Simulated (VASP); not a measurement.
# Ga31P32 (a cell with a defect) in VASP: single point with PBEsol

Aim: the single point of Ga31P32 (a cell with a defect) with PBEsol.

All numbers are computed with VASP 6.6.1; they aren't measurements. Logs are shortened: lines on timing, memory, paths and dates and some standing lists are left out, and cuts for length are marked.

### 1 The cell of the first run

The cell holds a defect, 63 atoms: a = 10.877 Å, b = 10.877 Å, c = 10.877 Å, α = 90.00°, β = 90.00°, γ = 90.00°.

### 2 Single point, PBEsol

INCAR reads:

```
  ALGO = Normal
  EDIFF = 1E-6
  ENCUT = 400
  GGA = PS
  GGA_COMPAT = F
  ISIF = 2
  ISMEAR = -1
  ISYM = 0
  LASPH = T
  LCHARG = T
  LELF = T
  LREAL = Auto
  LVHAR = T
  LWAVE = F
  NBANDS = 318
  NELECT = 566.0
  NELM = 120
  PREC = Accurate
  SIGMA = 0.05
```

KPOINTS reads:

```
Automatic mesh
0
Gamma
  1 1 1
  0.25 0.25 0.25
```

POSCAR reads:

```
Ga31P32
1.0
   10.8769760000      0.0000000000      0.0000000000
    0.0000000000     10.8769760000      0.0000000000
    0.0000000000      0.0000000000     10.8769760000
Ga P
31 32
Direct
    0.0001680000      0.0005590000      0.0000840000
    0.9995740000      0.9999560000      0.5009550000
    0.9999500000      0.5010990000      0.9994360000
    0.0002630000      0.5005090000      0.4999110000
    0.5008460000      0.9997320000      0.9997010000
    0.5000200000      0.0003290000      0.5001110000
    0.5002250000      0.5002710000      0.9998790000
    0.2519490000      0.2524850000      0.0018990000
    0.2574810000      0.2580390000      0.5088500000
    0.2507260000      0.7497570000      0.9997810000
    0.2550890000      0.7458850000      0.4935180000
    0.7492110000      0.2512240000      0.9998180000
    0.7450300000      0.2559740000      0.4937150000
    0.7485820000      0.7490860000      0.9994450000
    0.7411600000      0.7416410000      0.5059300000
    0.2521860000      0.0020960000      0.2518750000
    0.2512120000      0.0003180000      0.7493120000
    0.2580430000      0.5093720000      0.2574420000
    0.2556340000      0.4940980000      0.7446580000
    0.7494490000      0.0003290000      0.2510090000
    0.7486230000      0.9997080000      0.7482340000
    0.7453940000      0.4936050000      0.2547030000
    0.7416420000      0.5067420000      0.7409990000
    0.0016950000      0.2523330000      0.2522940000
    0.9999460000      0.2512500000      0.7495610000
    0.9998100000      0.7495600000      0.2510570000
    0.9991230000      0.7488880000      0.7487700000
    0.5090350000      0.2578740000      0.2578520000
    0.4935320000      0.2555620000      0.7454660000
    0.4935900000      0.7452010000      0.2554180000
    0.5065000000      0.7414750000      0.7415980000
    0.1255020000      0.1259610000      0.1256380000
    0.1256810000      0.1259290000      0.6243280000
    0.1256780000      0.6246690000      0.1256630000
    0.1268790000      0.6251380000      0.6245380000
    0.6242770000      0.1258820000      0.1256710000
    0.6244790000      0.1273260000      0.6245490000
    0.6245940000      0.6248760000      0.1267830000
    0.6061810000      0.6065580000      0.6061790000
    0.3766250000      0.3766600000      0.1286410000
    0.3892080000      0.3890070000      0.6154270000
    0.3754300000      0.8753760000      0.1253320000
    0.3751890000      0.8733970000      0.6247980000
    0.8756630000      0.3754890000      0.1250470000
    0.8734930000      0.3754020000      0.6246090000
    0.8744590000      0.8746970000      0.1246570000
    0.8724700000      0.8727520000      0.6227600000
    0.3762700000      0.1289500000      0.3763980000
    0.3754030000      0.1256270000      0.8756430000
    0.3888960000      0.6160450000      0.3894240000
    0.3749940000      0.6249360000      0.8732330000
    0.8751650000      0.1257690000      0.3756080000
    0.8741840000      0.1248500000      0.8742630000
    0.8730260000      0.6248010000      0.3748740000
    0.8725270000      0.6232190000      0.8727600000
    0.1287880000      0.3768050000      0.3761410000
    0.1256420000      0.3758860000      0.8750750000
    0.1252390000      0.8759100000      0.3752480000
    0.1245730000      0.8747870000      0.8741570000
    0.6157320000      0.3896620000      0.3887800000
    0.6248380000      0.3754690000      0.8729680000
    0.6245900000      0.8736000000      0.3748430000
    0.6230330000      0.8730220000      0.8724760000
```

Potentials or basis: VASP PAW PBE potentials, release 64 (Ga_d, P).

Run with:

```console
> cat potpaw_PBE.64/Ga_d/POTCAR potpaw_PBE.64/P/POTCAR > POTCAR
> mpirun -np 1 vasp_std > vasp.out
```

OUTCAR:

```text
EDIFF = 1E-6
   ENCUT = 400
   GGA = PS
   ISIF = 2
   ISMEAR = -1
   ISYM = 0
   LASPH = T
   LREAL = Auto
   NELECT = 566.0
   NELM = 120
   PREC = Accurate

 ion  position               nearest neighbor table
   1  0.000  0.001  0.000-  53 2.36  59 2.36  46 2.36  32 2.36
   2  1.000  1.000  0.501-  58 2.36  33 2.36  52 2.36  47 2.36
   3  1.000  0.501  0.999-  57 2.36  44 2.36  34 2.36  55 2.36
   4  0.000  0.501  0.500-  35 2.36  56 2.36  45 2.36  54 2.36
   5  0.501  1.000  1.000-  49 2.36  42 2.36  36 2.36  63 2.36
   6  0.500  0.000  0.500-  37 2.36  48 2.36  43 2.36  62 2.36
[... 43 lines left out ...]
  50  0.389  0.616  0.389-  11 2.32  30 2.32  18 2.33
  51  0.375  0.625  0.873-  10 2.36   7 2.36  19 2.38  31 2.39
  52  0.875  0.126  0.376-   2 2.36  20 2.36  24 2.36  13 2.38
  53  0.874  0.125  0.874-   1 2.36  21 2.37  25 2.37  12 2.37
  54  0.873  0.625  0.375-  26 2.36   4 2.36  22 2.38  15 2.39
  55  0.873  0.623  0.873-  27 2.36   3 2.36  14 2.36  23 2.38
  56  0.129  0.377  0.376-  24 2.36   4 2.36   9 2.39  18 2.39
  57  0.126  0.376  0.875-   3 2.36  25 2.36   8 2.36  19 2.38
  58  0.125  0.876  0.375-   2 2.36  26 2.36  16 2.36  11 2.38
  59  0.125  0.875  0.874-   1 2.36  27 2.37  10 2.37  17 2.37
  60  0.616  0.390  0.389-  22 2.32  13 2.32  28 2.33
  61  0.625  0.375  0.873-  12 2.36   7 2.36  29 2.38  23 2.39
  62  0.625  0.874  0.375-  20 2.36   6 2.36  30 2.38  15 2.39
  63  0.623  0.873  0.872-   5 2.36  14 2.36  21 2.36  31 2.38

IMPORTANT INFORMATION: All symmetrisations will be switched off!
NOSYMM: (Re-)initialisation of all symmetry stuff for point group C_1.

----------------------------------------------------------------------------------------

                                     Primitive cell

  volume of cell :    1286.8399

  direct lattice vectors                    reciprocal lattice vectors
    10.876976000  0.000000000  0.000000000     0.091937318  0.000000000  0.000000000
     0.000000000 10.876976000  0.000000000     0.000000000  0.091937318  0.000000000
     0.000000000  0.000000000 10.876976000     0.000000000  0.000000000  0.091937318

  length of vectors
    10.876976000 10.876976000 10.876976000     0.091937318  0.091937318  0.091937318

  position of ions in fractional coordinates (direct lattice)
     0.000168000  0.000559000  0.000084000
     0.999574000  0.999956000  0.500955000
     0.999950000  0.501099000  0.999436000
     0.000263000  0.500509000  0.499911000
     0.500846000  0.999732000  0.999701000
     0.500020000  0.000329000  0.500111000
[... 55 lines left out ...]
     0.624590000  0.873600000  0.374843000
     0.623033000  0.873022000  0.872476000

[... 122 lines left out ...]
   ISIF   =      2    stress and relaxation
   ISYM   =      0    0-nonsym 1-usesym 2-fastsym
   POTIM  = 0.5000    time-step for ionic-motion
   TEBEG  =    0.0;   TEEND  =   0.0 temperature during run
   PSTRESS=    0.0 pullay stress
   NELECT =     566.0000    total number of electrons
   NUPDOWN=      -1.0000    fix difference up-down
   EMIN   =  10.00;   EMAX   =-10.00  energy-range for DOS
   EFERMI =   0.00;   METHOD = LEGACY
   ISMEAR =    -1;   SIGMA  =   0.05  broadening in eV -4-tet -1-fermi 0-gaus
   EFERMI_NEDOS =   21; number of points for ismear=-14 and -15
   IALGO  =     38    algorithm
   IMIX   =      4    mixing-type and parameters
     AMIX     =   0.40;   BMIX     =  1.00
     AMIX_MAG =   1.60;   BMIX_MAG =  1.00
  volume/ion in A,a.u.               =      20.43       137.84
  Fermi-wavevector in a.u.,A,eV,Ry     =   1.245008  2.352724 21.089641  1.550045
  Thomas-Fermi vector in A             =   2.379249
   LORBIT       =      0    0 simple, 1 ext, 2 COOP (PROOUT), +10 PAW based schemes
   GGA     = PS    functional components
   LHFCALC =     F    Hartree Fock is set to
   AEXX    =    0.0000 exact exchange contribution
   IVDW    =     0    specifies the selected vdW correction
   LEPSILON=     F    determine dielectric tensor
   LRPA    =     F    only Hartree local field effects (RPA)
 non-spin polarized calculation
  energy-cutoff  :      400.00
  volume of cell :     1286.84
 maximum number of plane-waves:     23336
 NGX is ok and might be reduce to    70
   NGX = 35   NGY = 35   NGZ = 35

 number of electron     565.9999659 magnetization

 Free energy of the ion-electron system (eV)
  ---------------------------------------------------
  ext. energy  EPLUGINS =         0.00000000
  ---------------------------------------------------
  free energy    TOTEN  =      -296.07500835 eV

  energy without entropy =     -296.07500706  energy(sigma->0) =     -296.07500771

 E-fermi :   5.4254     XC(G=0): -10.0302

 val. band max:        4.6570452335   @ k =  -0.2500   0.2500   0.2500
 cond. band min:       6.2002793516   @ k =  -0.2500   0.2500   0.2500
 fundamental gap:      1.5432341180
 Fermi energy:         5.4253621561

 k-point     1 :       0.2500    0.2500    0.2500
  band No.  band energies     occupation
      1     -10.3141      2.00000
      2     -10.3139      2.00000
      3     -10.3137      2.00000
      4     -10.2611      2.00000
      5     -10.2510      2.00000
      6     -10.2508      2.00000
[... 1181 lines left out ...]
    294       7.0384      0.00000
    295       7.0837      0.00000
 [bands above 295 left out]

------------------------ aborting loop because EDIFF is reached ----------------------------------------

  FORCE on cell =-STRESS in cart. coord.  units (eV):
  Direction    XX          YY          ZZ          XY          YZ          ZX
  --------------------------------------------------------------------------------------
  -------------------------------------------------------------------------------------
  Total       18.6433008     18.6446556     18.6361779     -0.1907092     -0.1846970     -0.2058031
  in kB       23.2118031     23.2134899     23.2029348     -0.2374421     -0.2299566     -0.2562347
  external PRESSURE =      23.2094093 kB  Pullay stress =       0.0000000 kB

 VOLUME and BASIS-vectors are now :
 -----------------------------------------------------------------------------
  energy-cutoff  :      400.00
  volume of cell :     1286.84
      direct lattice vectors                 reciprocal lattice vectors
    10.876976000  0.000000000  0.000000000     0.091937318  0.000000000  0.000000000
     0.000000000 10.876976000  0.000000000     0.000000000  0.091937318  0.000000000
     0.000000000  0.000000000 10.876976000     0.000000000  0.000000000  0.091937318

 POSITION                                       TOTAL-FORCE (eV/Angst)
 -----------------------------------------------------------------------------------
      0.00183      0.00608      0.00091        -0.010462     -0.011632     -0.008126
     10.87234     10.87650      5.44888        -0.019915     -0.013886     -0.049121
     10.87643      5.45044     10.87084        -0.023570     -0.040094     -0.012325
      0.00286      5.44402      5.43752        -0.017740     -0.009000     -0.009055
      5.44769     10.87406     10.87372        -0.042169     -0.013786     -0.015566
      5.43871      0.00358      5.43970        -0.010020     -0.011073     -0.011985
[... 55 lines left out ...]
      6.79365      9.50213      4.07716         0.015481      0.012479      0.018578
      6.77671      9.49584      9.48990         0.061930      0.040551      0.047358
 -----------------------------------------------------------------------------------
    total drift:                                0.002326      0.014142     -0.003139

  FREE ENERGIE OF THE ION-ELECTRON SYSTEM (eV)
  ---------------------------------------------------
  free  energy   TOTEN  =      -296.0750083516 eV

  energy  without entropy=     -296.0750070636  energy(sigma->0) =     -296.07500771
```

Run time: 1.5 h. Hardware: 1 thread of Intel Xeon 8259CL, shared host; peak memory 1.1 GiB.

Results:

```
Free energy   : -296.0750 eV
Largest force : 0.307 eV/Å
```

Forces on the atoms (eV/Å):
```
Ga  -0.010 -0.012 -0.008
Ga  -0.020 -0.014 -0.049
Ga  -0.024 -0.040 -0.012
Ga  -0.018 -0.009 -0.009
Ga  -0.042 -0.014 -0.016
Ga  -0.010 -0.011 -0.012
Ga  -0.014 -0.002 -0.012
Ga  -0.005 -0.009 -0.012
Ga  -0.001 -0.012 -0.026
Ga   0.007 -0.018 -0.019
Ga  -0.003  0.002 -0.013
Ga  -0.010 -0.002 -0.017
Ga   0.007 -0.012 -0.022
Ga  -0.022 -0.024 -0.022
Ga  -0.038 -0.042  0.011
Ga  -0.014 -0.010 -0.012
Ga  -0.008 -0.021 -0.013
Ga  -0.012 -0.025  0.010
Ga  -0.013 -0.024  0.015
Ga  -0.014 -0.022 -0.008
Ga  -0.026 -0.020 -0.014
Ga   0.004 -0.007  0.005
Ga  -0.048 -0.001 -0.029
Ga  -0.005 -0.015 -0.018
Ga  -0.014 -0.003 -0.024
Ga  -0.013 -0.009 -0.004
Ga  -0.011 -0.021 -0.034
Ga  -0.028 -0.001 -0.009
Ga  -0.017 -0.010 -0.004
Ga  -0.020  0.010 -0.006
Ga  -0.008 -0.032 -0.049
P    0.015  0.014  0.012
P    0.006  0.016  0.022
P    0.010  0.013  0.009
P    0.014  0.015  0.016
P    0.017  0.014  0.009
P    0.016  0.020  0.016
P    0.017  0.013  0.020
P    0.183  0.175  0.175
P   -0.004 -0.006  0.005
P   -0.040 -0.029 -0.152
P    0.032  0.005  0.020
P    0.015  0.017  0.015
P   -0.006  0.033  0.016
P    0.013  0.014  0.016
P    0.012  0.019  0.014
P    0.047  0.039  0.058
P    0.004  0.004 -0.001
P    0.030  0.021 -0.003
P   -0.037 -0.162 -0.056
P    0.017  0.018  0.013
P    0.005  0.020  0.038
P    0.023  0.017  0.017
P    0.022  0.017  0.014
P    0.044  0.059  0.041
P    0.007  0.003  0.002
P    0.022  0.029 -0.001
P    0.017 -0.005  0.033
P    0.014  0.019  0.020
P   -0.159 -0.049 -0.037
P    0.020  0.012  0.016
P    0.015  0.012  0.019
P    0.062  0.041  0.047
```

Levels at points of the mesh, in eV from the Fermi level:
```tsv
k point	band 279	band 280	band 281	band 282	band 283	band 284	band 285	band 286	band 287	band 288
(0.25, 0.25, 0.25)	-1.33	-1.30	-1.30	-0.78	-0.78	0.78	0.81	0.82	0.93	1.28
```

Caveat: the cell carries a net charge on a neutralising background, which shifts energy and pressure; the cell is charged against a uniform background, so pressure and absolute levels hang on convention; the PAW data sets were made with another functional, which shifts forces and pressure a little.
